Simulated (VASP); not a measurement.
Runs of VASP 6.6.1 on C. The structure is that of space group Fd-3m (No. 227), or close to it. The cells are those of the table. 

| task | cell | cutoff (eV) | gap on the mesh (eV) | pressure (GPa) |
| --- | --- | --- | --- | --- |
| electric field gradients | a = 2.522 Å, angles 60.0°, 2 atoms | 520 | 4.10 | -11.7 |
| electric field gradients | a = 2.497, b = 2.497, c = 2.522 Å, angles 59.7, 59.7, 60.7°, 2 atoms | 520 | 3.62 | -2.8 |
| electric field gradients | a = 2.535, b = 2.535, c = 2.522 Å, angles 60.2, 60.2, 59.7°, 2 atoms | 520 | 3.95 | -15.8 |
| electric field gradients | a = 2.510, b = 2.510, c = 2.522 Å, angles 59.8, 59.8, 60.3°, 2 atoms | 520 | (b) | -7.3 |
| single point | a = 2.547, b = 2.547, c = 2.522 Å, angles 60.3, 60.3, 59.3°, 2 atoms | 600 | 3.80 | (c) |
| single point | a = 2.497, b = 2.497, c = 2.522 Å, angles 59.7, 59.7, 60.7°, 2 atoms | 600 | 3.62 | -3.5 |
| electric field gradients | a = 2.505 Å, angles 60.0°, 2 atoms | 520 | (a) | -2.8 |

Alike in all rows: level LDA; potentials or basis VASP PAW LDA potentials, release 64 (C); no spin polarisation; k mesh 16 × 16 × 16; smearing fermi-dirac 0.03 eV.

Question: Estimate the missing entries.

Answer: (a) 4.15; (b) 3.86; (c) -20.4.

Caveats: the cell stands under tension (at least some runs); the stress differs along the axes, from -9 to 10 GPa (at least some runs); the stress differs along the axes, from -22 to -13 GPa (at least some runs); the stress differs along the axes, from -10 to -1 GPa (at least some runs); the stress differs along the axes, from -33 to -14 GPa (at least some runs); the stress differs along the axes, from -10 to 9 GPa (at least some runs).

A k mesh can miss the band edges.

Run times: 7 timed runs behind this (inputs of 2 atoms) needed 13 to 48 s of wall time each (median 30 s), on one MPI rank of various AMD EPYC and Intel Xeon processors. Launch command: `mpirun -np 1 vasp_std > vasp.out`. The hosts were shared with other jobs, which can slow a run.
